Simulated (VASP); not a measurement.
Input of a VASP 6.6.1 run:

Contents of INCAR:

```
SYSTEM = InSb
  ALGO = Normal
  EDIFF = 1E-6
  ENCUT = 500
  GGA = PE
  GGA_COMPAT = .FALSE.
  ISIF = 2
  ISMEAR = 0
  LASPH = .TRUE.
  LCHARG = .TRUE.
  LELF = .TRUE.
  LREAL = .FALSE.
  LVHAR = .TRUE.
  LWAVE = .FALSE.
  NBANDS = 16
  NELM = 120
  PREC = Accurate
  SIGMA = 0.1
```

File KPOINTS:

```
k-points
0
G
  4 4 4
  0 0 0
```

File POSCAR:

```
InSb
1.0
    0.0000000000      3.2391000000      3.2391000000
    3.2391000000      0.0000000000      3.2391000000
    3.2391000000      3.2391000000      0.0000000000
In Sb
1 1
Direct
    0.0000000000      0.0000000000      0.0000000000
    0.2500000000      0.2500000000      0.2500000000
```

Potentials or basis: VASP PAW PBE potentials, release 64 (In_d, Sb).

Run with:

```sh
$ cat potpaw_PBE.64/In_d/POTCAR potpaw_PBE.64/Sb/POTCAR > POTCAR
$ mpirun -np 1 vasp_std > vasp.out
```

Q: What does it give for the pressure?

A: 3.7 GPa.

Q: Predict the band gap on the k mesh.

A: Zero (filled and empty bands touch).

Caveat: the k points lie up to 0.42 Å⁻¹ apart; semilocal functionals underestimate gaps, and a narrow one can read as zero; spin-orbit coupling is left out, which moves the levels of the heavy elements.

The PBE single point behind this (2 atoms in its input) took 14 s of wall time on one MPI rank of Intel Xeon 8481C. The host was shared, so the time is rough.
